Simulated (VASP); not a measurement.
# Rb8CCl8O2 in VASP: single point with PBEsol

Aim: the single point of Rb8CCl8O2 with PBEsol.

Program: VASP 6.6.1. These are calculated values, not measurements. Logs are shortened: lines on timing, memory, paths and dates and some standing lists are left out, and cuts for length are marked.

## 1. The cell of the first run

The cell holds a slab with vacuum, 19 atoms: a = 7.872 Å, b = 7.872 Å, c = 18.904 Å, α = 90.00°, β = 90.00°, γ = 90.00°.

## 2. Single point, PBEsol

The input, INCAR:

```
SYSTEM = Rb8CCl8O2
PREC = Accurate ; ENCUT = 520
EDIFF = 1E-6 ; ISMEAR = 0
SIGMA = 0.05 ; LREAL = Auto
LASPH = .TRUE. ; NELM = 100
ALGO = Normal ; ISIF = 2
LWAVE = .FALSE. ; LCHARG = .TRUE.
GGA = PS ; LELF = .TRUE.
LVHAR = .TRUE. ; NBANDS = 87
```

The input, KPOINTS:

```
Automatic mesh
0
G
  2 2 1
  0 0 0
```

The input, POSCAR:

```
Rb8CCl8O2
1.0
    7.8719410000      0.0000000000      0.0000000000
    0.0000000000      7.8719410000      0.0000000000
    0.0000000000      0.0000000000     18.9039560000
Rb Cl C O
8 8 1 2
Direct
    0.0000000000      0.0000000000      0.0528989800
   -0.2578499099      0.1920042236      0.2823092635
    0.0000000000      0.5000000000      0.0528989800
   -0.2579345878      0.6831466045      0.3947311962
    0.5000000000      0.0000000000      0.0528989800
    0.2418178097      0.2882657528      0.3894000945
    0.5000000000      0.5000000000      0.0528989800
    0.2423791562      0.7895950034      0.2831046204
    0.2498620728      0.2485237866      0.1012336478
   -0.0079324501      0.4912112847      0.2968106259
    0.2498478237      0.7519633311      0.1060884465
   -0.0100987999      0.9889265078      0.3837690054
    0.7500834835      0.2478810597      0.1054325861
    0.4921724847      0.4909294978      0.2970399684
    0.7500975900      0.7517505624      0.1019297742
    0.4944389216      0.9892888707      0.3840955410
   -0.2558835063      1.0900509566      0.5031685755
   -0.2557915607      1.2340736887      0.4879466588
   -0.2564671292      0.9516307753      0.5257914461
```

Potentials or basis: VASP PAW PBE potentials, release 64 (Rb_sv, Cl, C, O).

On the command line:

```sh
$ cat potpaw_PBE.64/Rb_sv/POTCAR potpaw_PBE.64/Cl/POTCAR potpaw_PBE.64/C/POTCAR potpaw_PBE.64/O/POTCAR > POTCAR
$ mpirun -np 1 vasp_std > vasp.out
```

OUTCAR:

```text
SYSTEM = Rb8CCl8O2
   PREC = Accurate
   ENCUT = 520
   EDIFF = 1E-6
   ISMEAR = 0
   LREAL = Auto
   LASPH = .TRUE.
   NELM = 100
   ISIF = 2
   GGA = PS

 ion  position               nearest neighbor table
   1  0.000  0.000  0.053-   9 2.92  15 2.92  13 2.94  11 2.95   3 3.94   5 3.94   3 3.94   5 3.94
                             2 5.02   8 5.03   7 5.57   7 5.57   7 5.57   7 5.57
   2  0.742  0.192  0.282-  14 3.08  10 3.08  12 3.17  16 3.17  13 3.37   4 4.41   6 4.49   6 4.49
                             4 4.53   5 4.97   1 5.02   8 5.05   8 5.05   7 5.32   3 5.37
   3  0.000  0.500  0.053-   9 2.94  15 2.94  13 2.97  11 2.97   1 3.94   7 3.94   1 3.94   7 3.94
                             8 5.27   2 5.37   5 5.57   5 5.57   5 5.57   5 5.57
   4  0.742  0.683  0.395-  14 3.09  10 3.10  12 3.11  16 3.11  19 3.26  17 3.80   2 4.41   2 4.53
                             8 4.54   8 4.55   6 5.01   6 5.02
   5  0.500  0.000  0.053-   9 2.92  15 2.92  13 2.94  11 2.95   1 3.94   7 3.94   7 3.94   1 3.94
                             2 4.97   8 5.08   3 5.57   3 5.57   3 5.57   3 5.57
   6  0.242  0.288  0.389-  14 3.08  10 3.08  12 3.08  16 3.08   8 4.41   8 4.43   2 4.49   2 4.49
                             4 5.01   4 5.02
   7  0.500  0.500  0.053-   9 2.94  15 2.94  13 2.97  11 2.97   3 3.94   5 3.94   5 3.94   3 3.94
                             8 5.31   2 5.32   1 5.57   1 5.57   1 5.57   1 5.57
   8  0.242  0.790  0.283-  14 3.08  10 3.08  12 3.17  16 3.17  11 3.36   6 4.41   6 4.43   4 4.54
                             4 4.55   1 5.03   2 5.05   2 5.05   5 5.08   3 5.27   7 5.31
   9  0.250  0.249  0.101-   1 2.92   5 2.92   3 2.94   7 2.94
  10  0.992  0.491  0.297-   8 3.08   6 3.08   2 3.08   4 3.10
  11  0.250  0.752  0.106-   1 2.95   5 2.95   3 2.97   7 2.97   8 3.36
  12  0.990  0.989  0.384-   6 3.08   4 3.11   8 3.17   2 3.17
  13  0.750  0.248  0.105-   1 2.94   5 2.94   3 2.97   7 2.97   2 3.37
  14  0.492  0.491  0.297-   8 3.08   6 3.08   2 3.08   4 3.09
  15  0.750  0.752  0.102-   1 2.92   5 2.92   3 2.94   7 2.94
  16  0.494  0.989  0.384-   6 3.08   4 3.11   2 3.17   8 3.17
  17  0.744  0.090  0.503-  18 1.17  19 1.17   4 3.80
  18  0.744  0.234  0.488-  17 1.17
  19  0.744  0.952  0.526-  17 1.17   4 3.26

  LATTYP: Found a simple tetragonal cell.
 ALAT       =     7.8719410000
 C/A-ratio  =     2.4014351734

  Lattice vectors:

 A1 = (   7.8719410000,   0.0000000000,   0.0000000000)
 A2 = (   0.0000000000,   7.8719410000,   0.0000000000)
 A3 = (   0.0000000000,   0.0000000000,  18.9039560000)

Analysis of symmetry for initial positions (statically):
=====================================================================
 Subroutine PRICEL returns:
 Original cell was already a primitive cell.

 Routine SETGRP: Setting up the symmetry group for a
 simple tetragonal supercell.

 Subroutine GETGRP returns: Found  1 space group operations
 (whereof  1 operations were pure point group operations)
 out of a pool of 16 trial point group operations.

The static configuration has the point symmetry C_1 .

Analysis of symmetry for dynamics (positions and initial velocities):
=====================================================================
 Subroutine PRICEL returns:
 Original cell was already a primitive cell.

 Routine SETGRP: Setting up the symmetry group for a
 simple tetragonal supercell.

 Subroutine GETGRP returns: Found  1 space group operations
 (whereof  1 operations were pure point group operations)
 out of a pool of 16 trial point group operations.

The dynamic configuration has the point symmetry C_1 .

 Subroutine INISYM returns: Found  1 space group operations
 (whereof  1 operations are pure point group operations),
 and found     1 'primitive' translations

----------------------------------------------------------------------------------------

                                     Primitive cell

  volume of cell :    1171.4300

  direct lattice vectors                    reciprocal lattice vectors
     7.871941000  0.000000000  0.000000000     0.127033472  0.000000000  0.000000000
     0.000000000  7.871941000  0.000000000     0.000000000  0.127033472  0.000000000
     0.000000000  0.000000000 18.903956000     0.000000000  0.000000000  0.052898981

  length of vectors
     7.871941000  7.871941000 18.903956000     0.127033472  0.127033472  0.052898981

  position of ions in fractional coordinates (direct lattice)
     0.000000000  0.000000000  0.052898980
     0.742150090  0.192004224  0.282309263
     0.000000000  0.500000000  0.052898980
     0.742065412  0.683146605  0.394731196
     0.500000000  0.000000000  0.052898980
     0.241817810  0.288265753  0.389400094
[... 11 lines left out ...]
     0.744208439  0.234073689  0.487946659
     0.743532871  0.951630775  0.525791446

  ion indices of the primitive-cell ions
   primitive index   ion index
                 1           1
                 2           2
                 3           3
                 4           4
                 5           5
                 6           6
[... 11 lines left out ...]
                18          18
                19          19

----------------------------------------------------------------------------------------

 KPOINTS: Automatic mesh

Automatic generation of k-mesh.
 Grid dimensions read from file:
 generate k-points for:    2    2    1

 Generating k-lattice:

  Cartesian coordinates                     Fractional coordinates (reciprocal lattice)
     0.063516736  0.000000000  0.000000000     0.500000000  0.000000000  0.000000000
     0.000000000  0.063516736  0.000000000     0.000000000  0.500000000  0.000000000
     0.000000000  0.000000000  0.052898981     0.000000000  0.000000000  1.000000000

  Length of vectors
     0.063516736  0.063516736  0.052898981

  Shift w.r.t. Gamma in fractional coordinates (k-lattice)
     0.000000000  0.000000000  0.000000000

 Subroutine IBZKPT returns following result:
 ===========================================

 Found      4 irreducible k-points:

 Following reciprocal coordinates:
            Coordinates               Weight
  0.000000  0.000000  0.000000      1.000000
  0.500000  0.000000  0.000000      1.000000
  0.000000  0.500000  0.000000      1.000000
  0.500000  0.500000  0.000000      1.000000
   k-points           NKPTS =      4   k-points in BZ     NKDIM =      4   number of bands    NBANDS=     87
   number of dos      NEDOS =    301   number of ions     NIONS =     19
   total plane-waves  NPLWV = 518400
   dimension x,y,z NGX =    60 NGY =   60 NGZ =  144
   dimension x,y,z NGXF=   120 NGYF=  120 NGZF=  288
   ions per type =               8   8   1   2
   NGX,Y,Z   is equivalent  to a cutoff of  12.67, 12.67, 12.66 a.u.
   NGXF,Y,Z  is equivalent  to a cutoff of  25.34, 25.34, 25.33 a.u.
 SYSTEM =  Rb8CCl8O2
   PREC   = accura    normal or accurate (medium, high low for compatibility)
   ISTART =      0    job   : 0-new  1-cont  2-samecut
   ICHARG =      2    charge: 1-file 2-atom 10-const
   ISPIN  =      1    spin polarized calculation?
   LNONCOLLINEAR =      F non collinear calculations
   LSORBIT =      F    spin-orbit coupling
   LASPH  =      T    aspherical Exc in radial PAW
   ENCUT  =  520.0 eV  38.22 Ry    6.18 a.u.  14.64 14.64 35.15*2*pi/ulx,y,z
   NELM   =    100;   NELMIN=  2; NELMDL= -5     # of ELM steps
   EDIFF  = 0.1E-05   stopping-criterion for ELM
   LREAL  =      T    real-space projection
   EDIFFG = 0.1E-04   stopping-criterion for IOM
   NSW    =      0    number of steps for IOM
   IBRION =     -1    ionic relax: 0-MD 1-quasi-New 2-CG
   NFREE  =      0    steps in history (QN), initial steepest desc. (CG)
   ISIF   =      2    stress and relaxation
   ISYM   =      2    0-nonsym 1-usesym 2-fastsym
   POTIM  = 0.5000    time-step for ionic-motion
   TEBEG  =    0.0;   TEEND  =   0.0 temperature during run
   PSTRESS=    0.0 pullay stress
   NELECT =     144.0000    total number of electrons
   NUPDOWN=      -1.0000    fix difference up-down
   EMIN   =  10.00;   EMAX   =-10.00  energy-range for DOS
   EFERMI =   0.00;   METHOD = LEGACY
   ISMEAR =     0;   SIGMA  =   0.05  broadening in eV -4-tet -1-fermi 0-gaus
   EFERMI_NEDOS =   21; number of points for ismear=-14 and -15
   IALGO  =     38    algorithm
   IMIX   =      4    mixing-type and parameters
     AMIX     =   0.40;   BMIX     =  1.00
     AMIX_MAG =   1.60;   BMIX_MAG =  1.00
  volume/ion in A,a.u.               =      61.65       416.06
  Fermi-wavevector in a.u.,A,eV,Ry     =   0.813998  1.538234  9.015130  0.662593
  Thomas-Fermi vector in A             =   1.923825
   LORBIT       =      0    0 simple, 1 ext, 2 COOP (PROOUT), +10 PAW based schemes
   GGA     = PS    functional components
   LHFCALC =     F    Hartree Fock is set to
   AEXX    =    0.0000 exact exchange contribution
   IVDW    =     0    specifies the selected vdW correction
   LEPSILON=     F    determine dielectric tensor
   LRPA    =     F    only Hartree local field effects (RPA)
 non-spin polarized calculation
 Gauss-broadening in eV      SIGMA  =   0.05
  energy-cutoff  :      520.00
  volume of cell :     1171.43
 maximum number of plane-waves:     31583
 NGX is ok and might be reduce to    60

 number of electron     143.9999998 magnetization

 Free energy of the ion-electron system (eV)
  ---------------------------------------------------
  ext. energy  EPLUGINS =         0.00000000
  ---------------------------------------------------
  free energy    TOTEN  =       -74.46617423 eV

  energy without entropy =      -74.46617423  energy(sigma->0) =      -74.46617423

 E-fermi :  -1.8001     XC(G=0):  -4.2933

 val. band max:       -2.0365010411   @ k =   0.0000   0.0000   0.0000
 cond. band min:      -0.2166337148   @ k =   0.0000   0.0000   0.0000
 fundamental gap:      1.8198673263
 Fermi energy:        -1.8001457016

 k-point     1 :       0.0000    0.0000    0.0000
  band No.  band energies     occupation
      1     -28.3296      2.00000
      2     -28.2839      2.00000
      3     -28.2822      2.00000
      4     -28.2444      2.00000
      5     -26.6623      2.00000
      6     -26.6019      2.00000
[... 76 lines left out ...]
     83       3.0586      0.00000
     84       3.2357      0.00000

 k-point     2 :       0.5000    0.0000    0.0000
  band No.  band energies     occupation
      1     -28.3089      2.00000
      2     -28.3048      2.00000
      3     -28.2654      2.00000
      4     -28.2614      2.00000
      5     -26.6621      2.00000
      6     -26.6018      2.00000
[... 76 lines left out ...]
     83       2.9613      0.00000
     84       3.0202      0.00000

 k-point     3 :       0.0000    0.5000    0.0000
  band No.  band energies     occupation
      1     -28.3125      2.00000
      2     -28.2996      2.00000
      3     -28.2702      2.00000
      4     -28.2582      2.00000
      5     -26.6621      2.00000
      6     -26.6017      2.00000
[... 76 lines left out ...]
     83       2.9652      0.00000
     84       3.0662      0.00000

 k-point     4 :       0.5000    0.5000    0.0000
  band No.  band energies     occupation
      1     -28.2935      2.00000
      2     -28.2894      2.00000
      3     -28.2809      2.00000
      4     -28.2770      2.00000
      5     -26.6619      2.00000
      6     -26.6015      2.00000
[... 76 lines left out ...]
     83       3.1987      0.00000
     84       3.2073      0.00000
 [bands above 84 left out]

------------------------ aborting loop because EDIFF is reached ----------------------------------------

  FORCE on cell =-STRESS in cart. coord.  units (eV):
  Direction    XX          YY          ZZ          XY          YZ          ZX
  --------------------------------------------------------------------------------------
  -------------------------------------------------------------------------------------
  Total       15.1190488     14.4827712     -0.3778735      0.0021717     -0.4356880      0.0271321
  in kB       20.6784838     19.8082403     -0.5168216      0.0029703     -0.5958951      0.0371088
  external PRESSURE =      13.3233008 kB  Pullay stress =       0.0000000 kB

 VOLUME and BASIS-vectors are now :
 -----------------------------------------------------------------------------
  energy-cutoff  :      520.00
  volume of cell :     1171.43
      direct lattice vectors                 reciprocal lattice vectors
     7.871941000  0.000000000  0.000000000     0.127033472  0.000000000  0.000000000
     0.000000000  7.871941000  0.000000000     0.000000000  0.127033472  0.000000000
     0.000000000  0.000000000 18.903956000     0.000000000  0.000000000  0.052898981

 POSITION                                       TOTAL-FORCE (eV/Angst)
 -----------------------------------------------------------------------------------
      0.00000      0.00000      1.00000         0.002305     -0.011083     -0.157079
      5.84216      1.51145      5.33676         0.000527     -0.006324     -0.008017
      0.00000      3.93597      1.00000        -0.008602      0.009946      0.122190
      5.84150      5.37769      7.46198         0.001603     -0.005707      0.011535
      3.93597      0.00000      1.00000        -0.005210     -0.014200     -0.152480
      1.90358      2.26921      7.36120         0.001878      0.005828      0.009679
[... 11 lines left out ...]
      5.85836      1.84261      9.22412         0.011211      0.648455     -0.173260
      5.85305      7.49118      9.93954         0.007458     -0.628709      0.232508
 -----------------------------------------------------------------------------------
    total drift:                               -0.003878      0.004263      0.000039

  FREE ENERGIE OF THE ION-ELECTRON SYSTEM (eV)
  ---------------------------------------------------
  free  energy   TOTEN  =       -74.4661742279 eV

  energy  without entropy=      -74.4661742279  energy(sigma->0) =      -74.46617423
```

Wall time 24 min (1 thread of Intel Xeon 8259CL, shared host); peak memory 1.1 GiB.

What came out:

```yaml
Free_energy: -74.4662 eV
Largest_force: 0.671 eV/Å
Band_gap_on_the_k_mesh: 1.82 eV
```

Forces in eV/Å, atoms in the order of the input:
```
Rb   0.002 -0.011 -0.157
Rb   0.001 -0.006 -0.008
Rb  -0.009  0.010  0.122
Rb   0.002 -0.006  0.012
Rb  -0.005 -0.014 -0.152
Rb   0.002  0.006  0.010
Rb   0.005  0.013  0.127
Rb   0.002  0.005 -0.007
Cl   0.008 -0.001  0.016
Cl   0.001  0.001 -0.007
Cl   0.004 -0.003  0.011
Cl  -0.001  0.001  0.010
Cl  -0.006  0.005  0.016
Cl   0.002  0.002 -0.009
Cl  -0.004 -0.005  0.016
Cl   0.002  0.001  0.008
C   -0.025 -0.016 -0.065
O    0.011  0.648 -0.173
O    0.007 -0.629  0.233
```

Caveat: there is no dipole correction, which matters where the two faces differ; the PAW data sets were made with another functional, which shifts forces and pressure a little.
